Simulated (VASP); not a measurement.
# Y2C (Cm) in VASP: single point with LDA

Aim: the single point of Y2C with LDA.

All numbers are computed with VASP 6.6.1; they aren't measurements. Logs are shortened: lines on timing, memory, paths and dates and some standing lists are left out, and cuts for length are marked.

### 1 The cell of the first run

The structure is monoclinic, space group Cm (No. 8). The conventional cell has a = 6.278 Å, b = 3.625 Å, c = 6.343 Å, α = 90.00°, β = 109.26°, γ = 90.00°. Within 3.9 Å of Y (site symmetry m) lie 3 C at 2.49 to 2.74 Å and 12 Y at 3.42 to 3.89 Å. Within 3.1 Å of Y (site symmetry m) lie 3 C at 2.37 to 2.50 Å. C (site symmetry m) has 6 Y at 2.37 to 2.74 Å within 3.1 Å.

### 2 Single point, LDA (shortest bond scaled by 1.1)

INCAR reads:

```
  PREC = Accurate
  ENCUT = 520
  EDIFF = 1E-6
  ISMEAR = -1
  SIGMA = 0.05
  LREAL = False
  LASPH = True
  NELM = 80
  ALGO = Normal
  ISIF = 2
  LWAVE = False
  LCHARG = True
  GGA = CA
  LELF = True
  LVHAR = True
  NBANDS = 20
```

KPOINTS reads:

```
regular mesh
0
Gamma
  10 10 10
```

POSCAR reads:

```
Y2C
1.0
    1.8124150000      1.0463982881      5.9880000000
   -1.8124150000      1.0463982881      5.9880000000
    0.0000000000     -2.0927965763      5.9880000000
Y C
2 1
Direct
    0.2708265000      0.2708265000      0.2208265000
    0.7420700000      0.7420700000      0.7420700000
   -0.0128965000     -0.0128965000      0.0371035000
```

Potentials or basis: VASP PAW LDA potentials, release 64 (Y_sv, C).

Run with:

```sh
$ cat potpaw_LDA.64/Y_sv/POTCAR potpaw_LDA.64/C/POTCAR > POTCAR
$ mpirun -np 1 vasp_std > vasp.out
```

OUTCAR:

```text
PREC = Accurate
   ENCUT = 520
   EDIFF = 1E-6
   ISMEAR = -1
   LREAL = False
   LASPH = True
   NELM = 80
   ISIF = 2
   GGA = CA

 ion  position               nearest neighbor table
   1  0.271  0.271  0.221-   3 2.49   3 2.49   3 2.74   2 3.42   2 3.51   2 3.51   2 3.81   2 3.81
                             2 3.89
   2  0.742  0.742  0.742-   3 2.37   3 2.50   3 2.50   1 3.42   1 3.51   1 3.51   1 3.81   1 3.81
                             1 3.89
   3  0.987  0.987  0.037-   2 2.37   1 2.49   1 2.49   2 2.50   2 2.50   1 2.74

  LATTYP: Found a trigonal (rhomboedric) cell.
 ALAT       =     6.3431807092
 COS(alpha) =     0.8367207025

  Lattice vectors:

 A1 = (   1.8124150000,   1.0463982881,   5.9880000000)
 A2 = (  -1.8124150000,   1.0463982881,   5.9880000000)
 A3 = (   0.0000000000,  -2.0927965763,   5.9880000000)

Analysis of symmetry for initial positions (statically):
=====================================================================
 Subroutine PRICEL returns:
 Original cell was already a primitive cell.

 Routine SETGRP: Setting up the symmetry group for a
 trigonal (rhombohedral) supercell.

 Subroutine GETGRP returns: Found  2 space group operations
 (whereof  2 operations were pure point group operations)
 out of a pool of 12 trial point group operations.

The static configuration has the point symmetry C_1h.

Analysis of symmetry for dynamics (positions and initial velocities):
=====================================================================
 Subroutine PRICEL returns:
 Original cell was already a primitive cell.

 Routine SETGRP: Setting up the symmetry group for a
 trigonal (rhombohedral) supercell.

 Subroutine GETGRP returns: Found  2 space group operations
 (whereof  2 operations were pure point group operations)
 out of a pool of 12 trial point group operations.

The dynamic configuration has the point symmetry C_1h.

 Subroutine INISYM returns: Found  2 space group operations
 (whereof  2 operations are pure point group operations),
 and found     1 'primitive' translations

----------------------------------------------------------------------------------------

                                     Primitive cell

  volume of cell :      68.1377

  direct lattice vectors                    reciprocal lattice vectors
     1.812415000  1.046398288  5.988000000     0.275875007  0.159276509  0.055666889
    -1.812415000  1.046398288  5.988000000    -0.275875007  0.159276509  0.055666889
     0.000000000 -2.092796576  5.988000000     0.000000000 -0.318553019  0.055666889

  length of vectors
     6.343180709  6.343180709  6.343180709     0.323380315  0.323380315  0.323380315

  position of ions in fractional coordinates (direct lattice)
     0.270826500  0.270826500  0.220826500
     0.742070000  0.742070000  0.742070000
     0.987103500  0.987103500  0.037103500

  ion indices of the primitive-cell ions
   primitive index   ion index
                 1           1
                 2           2
                 3           3

----------------------------------------------------------------------------------------

 KPOINTS: regular mesh

Automatic generation of k-mesh.
 Grid dimensions read from file:
 generate k-points for:   10   10   10

 Generating k-lattice:

  Cartesian coordinates                     Fractional coordinates (reciprocal lattice)
     0.027587501  0.015927651  0.005566689     0.100000000 -0.000000000  0.000000000
    -0.027587501  0.015927651  0.005566689    -0.000000000  0.100000000  0.000000000
     0.000000000 -0.031855302  0.005566689     0.000000000  0.000000000  0.100000000

  Length of vectors
     0.032338032  0.032338032  0.032338032

  Shift w.r.t. Gamma in fractional coordinates (k-lattice)
     0.000000000  0.000000000  0.000000000

 Subroutine IBZKPT returns following result:
 ===========================================

 Found    282 irreducible k-points:

 Following reciprocal coordinates:
            Coordinates               Weight
  0.000000  0.000000  0.000000      1.000000
  0.100000 -0.000000  0.000000      4.000000
  0.000000  0.000000  0.100000      2.000000
  0.200000 -0.000000  0.000000      4.000000
  0.000000  0.000000  0.200000      2.000000
  0.300000 -0.000000  0.000000      4.000000
[... 16 lines left out ...]
  0.500000  0.100000  0.000000      4.000000
  0.500000 -0.000000 -0.100000      4.000000
 [... further k-points ...]
   k-points           NKPTS =    282   k-points in BZ     NKDIM =    282   number of bands    NBANDS=     20
   number of dos      NEDOS =    301   number of ions     NIONS =      3
   total plane-waves  NPLWV = 110592
   dimension x,y,z NGX =    48 NGY =   48 NGZ =   48
   dimension x,y,z NGXF=    96 NGYF=   96 NGZF=   96
   ions per type =               2   1
   NGX,Y,Z   is equivalent  to a cutoff of  12.58, 12.58, 12.58 a.u.
   NGXF,Y,Z  is equivalent  to a cutoff of  25.16, 25.16, 25.16 a.u.
 SYSTEM =  unknown system
   PREC   = accura    normal or accurate (medium, high low for compatibility)
   ISTART =      0    job   : 0-new  1-cont  2-samecut
   ICHARG =      2    charge: 1-file 2-atom 10-const
   ISPIN  =      1    spin polarized calculation?
   LNONCOLLINEAR =      F non collinear calculations
   LSORBIT =      F    spin-orbit coupling
   LASPH  =      T    aspherical Exc in radial PAW
   ENCUT  =  520.0 eV  38.22 Ry    6.18 a.u.  11.79 11.79 11.79*2*pi/ulx,y,z
   NELM   =     80;   NELMIN=  2; NELMDL= -5     # of ELM steps
   EDIFF  = 0.1E-05   stopping-criterion for ELM
   LREAL  =      F    real-space projection
   EDIFFG = 0.1E-04   stopping-criterion for IOM
   NSW    =      0    number of steps for IOM
   IBRION =     -1    ionic relax: 0-MD 1-quasi-New 2-CG
   NFREE  =      0    steps in history (QN), initial steepest desc. (CG)
   ISIF   =      2    stress and relaxation
   ISYM   =      2    0-nonsym 1-usesym 2-fastsym
   POTIM  = 0.5000    time-step for ionic-motion
   TEBEG  =    0.0;   TEEND  =   0.0 temperature during run
   PSTRESS=    0.0 pullay stress
   NELECT =      26.0000    total number of electrons
   NUPDOWN=      -1.0000    fix difference up-down
   EMIN   =  10.00;   EMAX   =-10.00  energy-range for DOS
   EFERMI =   0.00;   METHOD = LEGACY
   ISMEAR =    -1;   SIGMA  =   0.05  broadening in eV -4-tet -1-fermi 0-gaus
   EFERMI_NEDOS =   21; number of points for ismear=-14 and -15
   IALGO  =     38    algorithm
   IMIX   =      4    mixing-type and parameters
     AMIX     =   0.40;   BMIX     =  1.00
     AMIX_MAG =   1.60;   BMIX_MAG =  1.00
  volume/ion in A,a.u.               =      22.71       153.27
  Fermi-wavevector in a.u.,A,eV,Ry     =   1.187417  2.243893 19.183669  1.409960
  Thomas-Fermi vector in A             =   2.323569
   LORBIT       =      0    0 simple, 1 ext, 2 COOP (PROOUT), +10 PAW based schemes
   GGA     = CA    functional components
   LHFCALC =     F    Hartree Fock is set to
   AEXX    =    0.0000 exact exchange contribution
   IVDW    =     0    specifies the selected vdW correction
   LEPSILON=     F    determine dielectric tensor
   LRPA    =     F    only Hartree local field effects (RPA)
 non-spin polarized calculation
  energy-cutoff  :      520.00
  volume of cell :       68.14
 maximum number of plane-waves:      1853
   NGX = 23   NGY = 23   NGZ = 23

 number of electron      26.0000000 magnetization

 Free energy of the ion-electron system (eV)
  ---------------------------------------------------
  ext. energy  EPLUGINS =         0.00000000
  ---------------------------------------------------
  free energy    TOTEN  =       -24.79883995 eV

  energy without entropy =      -24.77787777  energy(sigma->0) =      -24.78835886

 E-fermi :   3.1228     XC(G=0): -10.1187

 val. band max:        3.1203863408   @ k =   0.2000   0.2000  -0.4000
 cond. band min:       3.1238634459   @ k =  -0.4000   0.3000   0.0000
 fundamental gap:      0.0034771052
 Fermi energy:         3.1228455890

 k-point     1 :       0.0000    0.0000    0.0000
  band No.  band energies     occupation
      1     -38.8057      2.00000
      2     -38.4596      2.00000
      3     -19.1660      2.00000
      4     -18.7681      2.00000
      5     -18.7322      2.00000
      6     -18.5058      2.00000
[... 12 lines left out ...]
     19       7.5116      0.00000
     20       7.7478      0.00000

 k-point     2 :       0.1000   -0.0000    0.0000
  band No.  band energies     occupation
      1     -38.8015      2.00000
      2     -38.4558      2.00000
      3     -19.1481      2.00000
      4     -18.7939      2.00000
      5     -18.7603      2.00000
      6     -18.5107      2.00000
[... 12 lines left out ...]
     19       7.5296      0.00000
     20       8.0475      0.00000

 k-point     3 :       0.0000    0.0000    0.1000
  band No.  band energies     occupation
      1     -38.8015      2.00000
      2     -38.4558      2.00000
      3     -19.1486      2.00000
      4     -18.8105      2.00000
      5     -18.7420      2.00000
      6     -18.5117      2.00000
[... 12 lines left out ...]
     19       7.5111      0.00000
     20       8.0125      0.00000

 k-point     4 :       0.2000   -0.0000    0.0000
  band No.  band energies     occupation
      1     -38.7905      2.00000
      2     -38.4459      2.00000
      3     -19.1015      2.00000
      4     -18.8975      2.00000
      5     -18.7934      2.00000
      6     -18.5851      2.00000
[... 429 lines left out ...]
 k-point    23 :       0.5000    0.1000    0.0000
  band No.  band energies     occupation
      1     -38.7616      2.00000
      2     -38.4199      2.00000
      3     -19.1775      2.00000
      4     -18.9683      2.00000
      5     -18.8883      2.00000
      6     -18.8090      2.00000
[... 12 lines left out ...]
     19       8.1416      0.00000
     20       8.5429      0.00000

 k-point    24 :       0.5000   -0.0000   -0.1000
  band No.  band energies     occupation
      1     -38.7615      2.00000
      2     -38.4200      2.00000
      3     -19.1766      2.00000
      4     -18.9651      2.00000
      5     -18.8919      2.00000
      6     -18.8117      2.00000
[... 12 lines left out ...]
     19       8.2009      0.00000
     20       8.4049      0.00000

 [... further k-points ...]

------------------------ aborting loop because EDIFF is reached ----------------------------------------

  FORCE on cell =-STRESS in cart. coord.  units (eV):
  Direction    XX          YY          ZZ          XY          YZ          ZX
  --------------------------------------------------------------------------------------
  -------------------------------------------------------------------------------------
  Total       -2.6600624     -2.2271365     -2.3057944      0.0000000     -0.0901705      0.0000000
  in kB      -62.5481825    -52.3684481    -54.2179957      0.0000000     -2.1202524      0.0000000
  external PRESSURE =     -56.3782088 kB  Pullay stress =       0.0000000 kB

 VOLUME and BASIS-vectors are now :
 -----------------------------------------------------------------------------
  energy-cutoff  :      520.00
  volume of cell :       68.14
      direct lattice vectors                 reciprocal lattice vectors
     1.812415000  1.046398288  5.988000000     0.275875007  0.159276509  0.055666889
    -1.812415000  1.046398288  5.988000000    -0.275875007  0.159276509  0.055666889
     0.000000000 -2.092796576  5.988000000     0.000000000 -0.318553019  0.055666889

 POSITION                                       TOTAL-FORCE (eV/Angst)
 -----------------------------------------------------------------------------------
      0.00000      0.10464      4.56573         0.000000     -0.173166      1.283521
      0.00000     -0.00000     13.33055         0.000000     -0.154280     -0.826554
      0.00000      1.98816     12.04373         0.000000      0.327447     -0.456967
 -----------------------------------------------------------------------------------
    total drift:                                0.000000      0.000052     -0.000381

  FREE ENERGIE OF THE ION-ELECTRON SYSTEM (eV)
  ---------------------------------------------------
  free  energy   TOTEN  =       -24.7988399544 eV

  energy  without entropy=      -24.7778777681  energy(sigma->0) =      -24.78835886
```

It took 21 min on 1 thread of Intel Xeon 8259CL, shared host; peak memory 0.56 GiB.

What came out:

```yaml
Free_energy: -24.7988 eV
Pressure: -5.6 GPa
Largest_force: 1.295 eV/Å
Band_gap_on_the_k_mesh: zero (bands 13 and 14 overlap by 0.19 eV)
```

Forces in eV/Å, atoms in the order of the input:
```
Y    0.000 -0.173  1.284
Y    0.000 -0.154 -0.827
C    0.000  0.327 -0.457
```

Stress tensor (GPa, compression positive):
```
-6.25  0.00  0.00
 0.00 -5.24 -0.21
 0.00 -0.21 -5.42
```

Levels at points of the mesh, in eV from the Fermi level:
| k point | band 9 | band 10 | band 11 | band 12 | band 13 | band 14 | band 15 | band 16 | band 17 | band 18 |
| --- | --- | --- | --- | --- | --- | --- | --- | --- | --- | --- |
| (0.00, 0.00, 0.00) | -8.97 | -3.26 | -1.87 | -1.17 | -1.07 | 2.04 | 2.06 | 2.09 | 3.41 | 3.92 |
| (0.50, 0.00, 0.00) | -8.23 | -2.75 | -1.48 | -1.06 | -0.22 | -0.06 | 0.92 | 3.06 | 3.60 | 4.47 |
| (0.00, 0.00, 0.50) | -8.22 | -2.74 | -1.57 | -1.01 | -0.19 | -0.13 | 0.99 | 3.31 | 3.47 | 4.25 |
| (0.50, 0.50, 0.00) | -8.24 | -3.16 | -1.42 | -1.14 | -0.45 | -0.06 | 1.55 | 3.73 | 4.20 | 5.16 |
| (0.50, 0.00, 0.50) | -8.26 | -3.14 | -1.34 | -1.19 | -0.29 | -0.09 | 1.40 | 3.64 | 4.06 | 5.10 |
| (0.50, 0.50, 0.50) | -8.81 | -3.92 | -1.09 | -1.02 | -0.42 | 0.79 | 2.25 | 2.28 | 3.41 | 3.68 |

Caveat: the cell differs from its parent crystal (shortest bond scaled by 1.1); the cell stands under tension; forces of over 1 eV/Å act on the atoms, so gaps and moduli don't describe the material at rest.
